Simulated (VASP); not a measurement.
A run of VASP 6.6.1 is set up as follows.

Contents of POSCAR:

```
Cu
1.0
    0.0000000000      1.6030486175      1.6030486175
    1.6030486175      0.0000000000      1.6030486175
    1.6030486175      1.6030486175      0.0000000000
Cu
1
Direct
    0.0000000000      0.0000000000      0.0000000000
```

Contents of INCAR.step1:

```
  ALGO = Normal
  EDIFF = 1E-5
  ENCUT = 660
  GGA = PE
  GGA_COMPAT = False
  ISMEAR = -1
  LASPH = True
  LCHARG = False
  LREAL = False
  LWAVE = True
  NBANDS = 12
  NELM = 120
  PREC = Accurate
  SIGMA = 0.1
```

The input INCAR.step2:

```
  ALGO = Normal
  EDIFF = 1E-6
  ENCUT = 660
  GGA_COMPAT = False
  ISIF = 2
  ISMEAR = -1
  ISTART = 1
  LASPH = True
  LCHARG = False
  LMIXTAU = True
  LREAL = False
  LWAVE = False
  METAGGA = R2SCAN
  NBANDS = 12
  NELM = 120
  PREC = Accurate
  SIGMA = 0.1
```

The input KPOINTS:

```
k-points
0
Gamma
  20 20 20
```

Potentials or basis: VASP PAW PBE potentials, release 64 (Cu).

Launch:

```console
$ cat potpaw_PBE.64/Cu/POTCAR > POTCAR
$ cp INCAR.step1 INCAR
$ mpirun -np 1 vasp_std > vasp.out
$ cp INCAR.step2 INCAR
$ mpirun -np 1 vasp_std > vasp.out
```

Q: Predict the pressure.

A: 122.1 GPa.

Q: What does it give for the band gap on the k mesh?

A: Zero (an odd number of electrons rules out a gap without spin polarisation).

Caveat: the cell stands under pressure; the PAW data sets were made with another functional, which shifts forces and pressure a little.

Time and hardware: the r2SCAN single point behind this took 2.6 min of wall time on one MPI rank of Intel Xeon 8481C. The host was shared with other jobs, which can slow a run.
